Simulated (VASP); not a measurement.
# VAsIO2: relaxation of the atoms with r2SCAN

The system is VAsIO2.

```xyz
10
Lattice="5.2930 0.0000 0.0000 2.6465 -6.0997 0.0000 0.0000 0.0000 -5.1705" Properties=species:S:1:pos:R:3 pbc="T T T"
I     5.2930   -3.1169   -3.8778
I     2.6465   -2.9827   -1.2926
O     1.3074    0.0000    0.0000
O     3.9857    0.0000   -2.5852
O     3.9857    0.0000    0.0000
O     1.3074    0.0000   -2.5852
V     2.6465   -1.1589   -3.8778
V     5.2930   -4.9407   -1.2926
As    2.6465   -5.1981   -3.8778
As    5.2930   -0.9015   -1.2926
```

| Item | Value |
| --- | --- |
| Program | VASP 6.6.1 |
| Task | relaxation of the atoms |
| Functional | r2SCAN |
| Potentials or basis | VASP PAW PBE potentials, release 64 (I, O, V_sv, As) |
| Cutoff | 520 eV |
| k mesh | 5 × 5 × 4 |
| Occupations | methfessel-paxton, width 0.0174 eV |
| Spin | no spin polarisation |
| Dipole correction | no |
| Further INCAR settings | ALGO = Normal; EDIFF = 1e-07; IBRION = 2; EDIFFG = -0.03; NSW = 60 |

- Energy gained by relaxing: 52.3 meV/atom
- Ionic steps: 13
- Pressure after relaxing: -1.9 GPa
- Largest force after relaxing: 0.010 eV/Å
- Band gap on the k mesh: zero (bands 37 and 38 overlap by 0.41 eV)

Forces on the atoms (eV/Å):
```
I    0.000 -0.006  0.000
I    0.000  0.006  0.000
O   -0.004  0.000  0.000
O    0.004  0.000  0.000
O    0.004  0.000  0.000
O   -0.004  0.000  0.000
V    0.000 -0.010  0.000
V    0.000  0.010  0.000
As   0.000 -0.005  0.000
As   0.000  0.005  0.000
```

Stress tensor (GPa, compression positive):
```
 3.31  0.00  0.00
 0.00 -0.19  0.00
 0.00  0.00 -8.85
```

Step by step:
```
step  energy change (eV)  largest force (eV/Å)  pressure (GPa)
   1              0.0000                1.4848           -6.89
   2             -0.2082                0.9143           -4.91
   3             -0.2561                0.9913           -3.27
   4             -0.3777                0.6933           -3.07
   5             -0.5132                0.1346           -2.25
   6             -0.5161                0.1521           -2.10
   7             -0.5162                0.1561           -2.07
   8             -0.5215                0.0519           -1.86
   9             -0.5215                0.0513           -1.85
  10             -0.5220                0.0432           -1.93
  11             -0.5222                0.0470           -2.01
  12             -0.5227                0.0366           -1.99
  13             -0.5235                0.0098           -1.91
```

Final structure:
```
I O V As
1.0
     5.29305    0.00000    0.00000
     2.64652   -6.09967    0.00000
     0.00000    0.00000   -5.17046
I O V As
2 4 2 2
Direct
  0.73852 0.52295 0.75000
  0.26148 0.47705 0.25000
  0.23814 0.00000 0.00000
  0.76186 0.00000 0.50000
  0.76186 0.00000 0.00000
  0.23814 0.00000 0.50000
  0.43556 0.12887 0.75000
  0.56444 0.87113 0.25000
  0.08115 0.83770 0.75000
  0.91885 0.16230 0.25000
```

Levels at points of the mesh, in eV from the Fermi level:
```csv
k point,band 34,band 35,band 36,band 37,band 38,band 39,band 40,band 41
"(0.00, 0.00, 0.00)",-2.65,-1.04,-0.59,-0.15,0.24,0.44,0.50,0.59
"(0.00, 0.00, 0.50)",-3.10,-0.53,-0.53,-0.33,-0.33,0.30,0.30,0.81
```

It took 21 min on 4 MPI ranks on AMD EPYC 9R45 96-Core Processor (Zen 5), with other jobs on the host, peak memory 0.42 GiB a rank.

Caveat: the PAW data sets were made with another functional, which shifts forces and pressure a little; spin-orbit coupling is left out, which moves the levels of the heavy elements; the run has no spin polarisation; semilocal functionals often make such compounds metallic where correlation or magnetic order opens a gap, which also shifts bond lengths. With open d or f shells a metallic result of r2SCAN can be an artefact of self-interaction; +U or a hybrid may open a gap.
